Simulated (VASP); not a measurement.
# Pd2PtS3 (I4/mmm) in VASP: notebook, part 2 of 2

VASP 6.6.1. Earlier steps stand in the parts before.

### Step 4. Single point, PBE

The input, INCAR:

```
PREC = Accurate
ENCUT = 520
EDIFF = 1E-6
ISMEAR = 0
SIGMA = 0.1
LREAL = F
LASPH = T
NELM = 60
ALGO = Normal
ISIF = 2
LWAVE = F
LCHARG = F
GGA = PE
NBANDS = 33
```

The input, KPOINTS:

```
Automatic mesh
0
Gamma
  6 6 6
```

The input, POSCAR:

```
Pd2PtS3
1.0
   -2.3995244245      2.3995244245      4.6227802688
    2.3995244245     -2.3995244245      4.6227802688
    2.3995244245      2.3995244245     -4.6227802688
Pd Pt S
2 1 3
Direct
    0.7500000000      0.2500000000      0.5000000000
    0.2500000000      0.7500000000      0.5000000000
    0.5000000000      0.5000000000      0.0000000000
    0.5000000000      0.0000000000      0.5000000000
    0.0000000000      0.5000000000      0.5000000000
    0.0000000000      0.0000000000      0.0000000000
```

Potentials or basis: VASP PAW PBE potentials, release 64 (Pd, Pt, S).

Started as:

```console
> cat potpaw_PBE.64/Pd/POTCAR potpaw_PBE.64/Pt/POTCAR potpaw_PBE.64/S/POTCAR > POTCAR
> mpirun -np 1 vasp_std > vasp.out
```

OUTCAR:

```text
PREC = Accurate
   ENCUT = 520
   EDIFF = 1E-6
   ISMEAR = 0
   LREAL = F
   LASPH = T
   NELM = 60
   ISIF = 2
   GGA = PE

 ion  position               nearest neighbor table
   1  0.750  0.250  0.500-   4 2.31   5 2.31   3 3.33   3 3.33   3 3.33   3 3.33   2 3.39   2 3.39
                             2 3.39   2 3.39
   2  0.250  0.750  0.500-   4 2.31   5 2.31   3 3.33   3 3.33   3 3.33   3 3.33   1 3.39   1 3.39
                             1 3.39   1 3.39
   3  0.500  0.500  0.000-   4 2.40   5 2.40   4 2.40   5 2.40   2 3.33   1 3.33   1 3.33   2 3.33
                             2 3.33   1 3.33   1 3.33   2 3.33
   4  0.500  0.000  0.500-   1 2.31   2 2.31   3 2.40   6 2.40   3 2.40   6 2.40
   5  0.000  0.500  0.500-   1 2.31   2 2.31   3 2.40   6 2.40   6 2.40   3 2.40
   6  0.000  0.000  0.000-   4 2.40   5 2.40   5 2.40   4 2.40

  LATTYP: Found a body centered tetragonal cell.
 ALAT       =     4.7990488490
 C/A-ratio  =     1.9265402017

  Lattice vectors:

 A1 = (  -2.3995244245,   2.3995244245,   4.6227802688)
 A2 = (   2.3995244245,  -2.3995244245,   4.6227802688)
 A3 = (   2.3995244245,   2.3995244245,  -4.6227802688)

Analysis of symmetry for initial positions (statically):
=====================================================================
 Subroutine PRICEL returns:
 Original cell was already a primitive cell.

 Routine SETGRP: Setting up the symmetry group for a
 body centered tetragonal supercell.

 Subroutine GETGRP returns: Found 16 space group operations
 (whereof 16 operations were pure point group operations)
 out of a pool of 16 trial point group operations.

The static configuration has the point symmetry D_4h.

Analysis of symmetry for dynamics (positions and initial velocities):
=====================================================================
 Subroutine PRICEL returns:
 Original cell was already a primitive cell.

 Routine SETGRP: Setting up the symmetry group for a
 body centered tetragonal supercell.

 Subroutine GETGRP returns: Found 16 space group operations
[... 135 lines left out ...]
   LORBIT       =      0    0 simple, 1 ext, 2 COOP (PROOUT), +10 PAW based schemes
   GGA     = PE    functional components
   LHFCALC =     F    Hartree Fock is set to
   AEXX    =    0.0000 exact exchange contribution
   IVDW    =     0    specifies the selected vdW correction
   LEPSILON=     F    determine dielectric tensor
   LRPA    =     F    only Hartree local field effects (RPA)
 non-spin polarized calculation
 Gauss-broadening in eV      SIGMA  =   0.10
  energy-cutoff  :      520.00
  volume of cell :      106.47
 maximum number of plane-waves:      2897
 NGX is ok and might be reduce to    48

 number of electron      48.0000006 magnetization

 Free energy of the ion-electron system (eV)
  ---------------------------------------------------
  ext. energy  EPLUGINS =         0.00000000
  ---------------------------------------------------
  free energy    TOTEN  =       -27.44321905 eV

  energy without entropy =      -27.42392062  energy(sigma->0) =      -27.43356984

 E-fermi :   7.2889     XC(G=0): -11.1218

 val. band max:        7.2869140228   @ k =  -0.3333   0.5000   0.1667
 cond. band min:       7.3110505652   @ k =  -0.1667   0.5000   0.1667
 fundamental gap:      0.0241365424
 Fermi energy:         7.2889431050

 k-point     1 :       0.0000    0.0000    0.0000
  band No.  band energies     occupation
      1      -9.5070      2.00000
      2      -6.8687      2.00000
      3      -3.6915      2.00000
      4      -0.6695      2.00000
      5      -0.6695      2.00000
      6       0.7876      2.00000
[... 853 lines left out ...]
     32      13.9953      0.00000
     33      14.3661      0.00000

 [... further k-points ...]

------------------------ aborting loop because EDIFF is reached ----------------------------------------

  FORCE on cell =-STRESS in cart. coord.  units (eV):
  Direction    XX          YY          ZZ          XY          YZ          ZX
  --------------------------------------------------------------------------------------
  -------------------------------------------------------------------------------------
  Total       -0.0224527     -0.0224527     -0.0129322      0.0000000      0.0000000     -0.0000000
  in kB       -0.3378828     -0.3378828     -0.1946120      0.0000000      0.0000000     -0.0000000
  external PRESSURE =      -0.2901258 kB  Pullay stress =       0.0000000 kB

 VOLUME and BASIS-vectors are now :
 -----------------------------------------------------------------------------
  energy-cutoff  :      520.00
  volume of cell :      106.47
      direct lattice vectors                 reciprocal lattice vectors
    -2.399524425  2.399524425  4.622780269     0.000000000  0.208374624  0.108160019
     2.399524425 -2.399524425  4.622780269     0.208374624  0.000000000  0.108160019
     2.399524425  2.399524425 -4.622780269     0.208374624  0.208374624  0.000000000

 POSITION                                       TOTAL-FORCE (eV/Angst)
 -----------------------------------------------------------------------------------
      0.00000      2.39952      2.31139         0.000000     -0.000000     -0.000000
      2.39952      0.00000      2.31139        -0.000000     -0.000000      0.000000
      0.00000      0.00000      4.62278         0.000000      0.000000      0.000000
      0.00000      2.39952      0.00000         0.000000      0.000000      0.000000
      2.39952      0.00000      0.00000         0.000000      0.000000      0.000000
      0.00000      0.00000      0.00000         0.000000      0.000000      0.000000
 -----------------------------------------------------------------------------------
    total drift:                               -0.000000     -0.000000      0.000000

  FREE ENERGIE OF THE ION-ELECTRON SYSTEM (eV)
  ---------------------------------------------------
  free  energy   TOTEN  =       -27.4432190469 eV

  energy  without entropy=      -27.4239206243  energy(sigma->0) =      -27.43356984
```

OSZICAR:

```text
N       E                     dE             d eps       ncg     rms          rms(c)
DAV:   1     0.282829531200E+03    0.28283E+03   -0.22770E+04  1980   0.134E+03
DAV:   2    -0.129309991297E+02   -0.29576E+03   -0.27661E+03  2256   0.283E+02
DAV:   3    -0.279618575365E+02   -0.15031E+02   -0.14545E+02  2420   0.619E+01
DAV:   4    -0.282092816214E+02   -0.24742E+00   -0.24658E+00  2261   0.874E+00
DAV:   5    -0.282142624375E+02   -0.49808E-02   -0.49788E-02  2395   0.123E+00    0.219E+01
DAV:   6    -0.280170977449E+02    0.19716E+00   -0.44811E+00  2195   0.195E+01    0.166E+01
DAV:   7    -0.275068967443E+02    0.51020E+00   -0.18202E+00  2168   0.146E+01    0.876E+00
DAV:   8    -0.274732622886E+02    0.33634E-01   -0.40130E-01  2332   0.588E+00    0.208E+00
DAV:   9    -0.274450833376E+02    0.28179E-01   -0.90716E-02  2263   0.280E+00    0.618E-01
DAV:  10    -0.274432643316E+02    0.18190E-02   -0.11279E-02  2217   0.847E-01    0.227E-01
DAV:  11    -0.274432142910E+02    0.50041E-04   -0.10127E-03  2381   0.198E-01    0.853E-02
DAV:  12    -0.274432191230E+02   -0.48320E-05   -0.70228E-05  2357   0.739E-02    0.324E-02
DAV:  13    -0.274432190004E+02    0.12260E-06   -0.15783E-05  2210   0.259E-02    0.148E-02
DAV:  14    -0.274432190469E+02   -0.46557E-07   -0.21797E-06  1767   0.103E-02
   1 F= -.27443219E+02 E0= -.27433570E+02  d E =-.192984E-01
```

It took 73 s on 1 thread of Intel Xeon 6975P-C (Granite Rapids), shared host; peak memory 0.37 GiB.

Results:

```
Free energy            : -27.4432 eV
Pressure               : 0.0 GPa
Band gap on the k mesh : zero (bands 24 and 25 overlap by 0.79 eV)
```

Levels at points of the mesh, in eV from the Fermi level:
| k point | band 20 | band 21 | band 22 | band 23 | band 24 | band 25 | band 26 | band 27 | band 28 | band 29 |
| --- | --- | --- | --- | --- | --- | --- | --- | --- | --- | --- |
| (0.00, 0.00, 0.00) | -1.45 | -1.45 | -1.06 | -0.79 | -0.22 | 0.88 | 0.91 | 2.01 | 3.58 | 3.58 |
| (0.50, 0.00, 0.00) | -1.49 | -1.31 | -1.29 | -1.10 | -0.89 | -0.32 | 0.78 | 2.51 | 3.90 | 4.51 |
| (0.50, 0.50, 0.00) | -1.46 | -1.22 | -1.05 | -0.86 | -0.82 | 0.40 | 0.74 | 2.30 | 2.80 | 3.76 |
| (0.50, 0.50, 0.50) | -1.13 | -1.05 | -0.91 | -0.91 | -0.79 | -0.25 | 1.06 | 4.52 | 4.52 | 5.47 |

Caveat: spin-orbit coupling is left out, which moves the levels of the heavy elements.

### Step 5. Relaxation of cell and atoms, PBE

This run uses another cell than the first one, of 22.89 Å³/atom.

The input, INCAR:

```
PREC     = Accurate       # precision mode
ENCUT    = 600            # plane-wave cutoff, eV
EDIFF    = 1E-6           # SCF threshold, eV
ISMEAR   = 0              # smearing method
SIGMA    = 0.1            # smearing width, eV
LREAL    = F              # projectors in reciprocal space
LASPH    = T              # aspherical terms in the spheres
NELM     = 100            # most SCF steps
ALGO     = Normal         # electronic algorithm
ISIF     = 3              # what is computed and relaxed
LWAVE    = F              # write WAVECAR
LCHARG   = F              # write CHGCAR
GGA      = PE             # functional
IBRION   = 2              # ionic algorithm
NSW      = 90             # ionic steps
EDIFFG   = -0.04          # ionic threshold
```

The input, KPOINTS:

```
Automatic mesh
0
Gamma
  4 4 4
```

Changes to POSCAR since step 4:

```diff
@@ -2,5 +2,5 @@
 1.0
-   -2.3995244245      2.3995244245      4.6227802688
-    2.3995244245     -2.3995244245      4.6227802688
-    2.3995244245      2.3995244245     -4.6227802688
+   -2.9420465800      2.9420465800      3.9662751900
+    2.9420465800     -2.9420465800      3.9662751900
+    2.9420465800      2.9420465800     -3.9662751900
 Pd Pt S
```

Started as:

```console
> cat potpaw_PBE.64/Pd/POTCAR potpaw_PBE.64/Pt/POTCAR potpaw_PBE.64/S/POTCAR > POTCAR
> mpirun -np 1 vasp_std > vasp.out
```

Run time: 3.8 min. Hardware: 1 thread of Intel Xeon 6975P-C (Granite Rapids), shared host; peak memory 0.38 GiB.

The run converged. Its results:

* Free energy: -27.6456 eV
* Relaxed volume: 17.76 Å³/atom
* Relaxed cell: a = 5.736 Å, b = 5.736 Å, c = 5.736 Å, α = 130.54°, β = 130.54°, γ = 72.55°
* Space group after relaxing (to 0.1 Å): I4/mmm (No. 139)
* Energy gained by relaxing: 939.9 meV/atom
* Ionic steps: 8
* Pressure after relaxing: -0.1 GPa
* Band gap on the k mesh: zero (bands 24 and 25 overlap by 0.82 eV)

Stress tensor (GPa, compression positive):
```
-0.17  0.00  0.00
 0.00 -0.17  0.00
 0.00  0.00 -0.03
```

The path:
| step | energy change (eV) | largest force (eV/Å) | pressure (GPa) | volume (Å³) |
| --- | --- | --- | --- | --- |
| 1 | 0.0000 | 0.0000 | 7.66 | 137.32 |
| 2 | -2.4770 | 0.0000 | -15.04 | 152.75 |
| 3 | -2.9157 | 0.0000 | -12.59 | 147.15 |
| 4 | -5.3792 | 0.0000 | -7.40 | 116.64 |
| 5 | -5.5752 | 0.0000 | -2.93 | 109.49 |
| 6 | -5.5770 | 0.0000 | -2.31 | 108.74 |
| 7 | -5.6350 | 0.0000 | 0.56 | 105.99 |
| 8 | -5.6395 | 0.0000 | -0.12 | 106.54 |

Final structure:
```yaml
crystal:
  lattice:
    - [-2.39990, 2.39990, 4.62446]
    - [2.39990, -2.39990, 4.62446]
    - [2.39990, 2.39990, -4.62446]
  atoms:
    - { symbol: Pd, position: [0.75000, 0.25000, 0.50000] }
    - { symbol: Pd, position: [0.25000, 0.75000, 0.50000] }
    - { symbol: Pt, position: [0.50000, 0.50000, 0.00000] }
    - { symbol: S, position: [0.50000, 0.00000, 0.50000] }
    - { symbol: S, position: [0.00000, 0.50000, 0.50000] }
    - { symbol: S, position: [0.00000, 0.00000, 0.00000] }
```

Levels at points of the mesh, in eV from the Fermi level:
| k point | band 21 | band 22 | band 23 | band 24 | band 25 | band 26 | band 27 | band 28 |
| --- | --- | --- | --- | --- | --- | --- | --- | --- |
| (0.00, 0.00, 0.00) | -1.42 | -1.05 | -0.77 | -0.17 | 0.89 | 0.93 | 2.00 | 4.65 |
| (0.50, 0.00, 0.00) | -1.31 | -1.28 | -1.06 | -0.86 | -0.31 | 0.79 | 2.54 | 3.92 |
| (0.50, 0.50, 0.00) | -1.18 | -1.02 | -0.87 | -0.76 | 0.41 | 0.77 | 2.32 | 2.82 |
| (0.50, 0.50, 0.50) | -1.04 | -0.88 | -0.88 | -0.77 | -0.20 | 1.05 | 4.60 | 4.60 |

Caveat: the volume moved by over 15 % at a fixed basis, so the end points are rough; spin-orbit coupling is left out, which moves the levels of the heavy elements.

### Step 6. Overview

```csv
task,cell,k mesh,cutoff (eV),gap on the mesh (eV),pressure (GPa)
single point,"a = 5.735 Å, angles 130.5, 130.5, 72.6°, 6 atoms",4 × 4 × 4,520,none,-0.1
single point,"a = 5.748 Å, angles 118.4, 118.4, 92.7°, 6 atoms",4 × 4 × 4,520,none,7.6
single point,"a = 5.735 Å, angles 130.5, 130.5, 72.6°, 6 atoms",6 × 6 × 6,520,none,0.0
relaxation of cell and atoms,"relaxed from a = 5.748 Å, angles 118.4, 118.4, 92.7°, 6 atoms",4 × 4 × 4,600,none,-0.1
```

Alike in all rows: level PBE; potentials or basis VASP PAW PBE potentials, release 64 (Pd, Pt, S); no spin polarisation; smearing gaussian 0.1 eV.

Caveats: some runs use coarse meshes; spin-orbit coupling is left out, which moves the levels of the heavy elements; the stress differs along the axes, from -12 to 48 GPa (at least some runs); the volume moved by over 15 % at a fixed basis, so the end points are rough (at least some runs).

Absolute energies hang on the potentials; compare differences alone.

The gap in the log of VASP goes by the Fermi energy; the results here count the filled bands.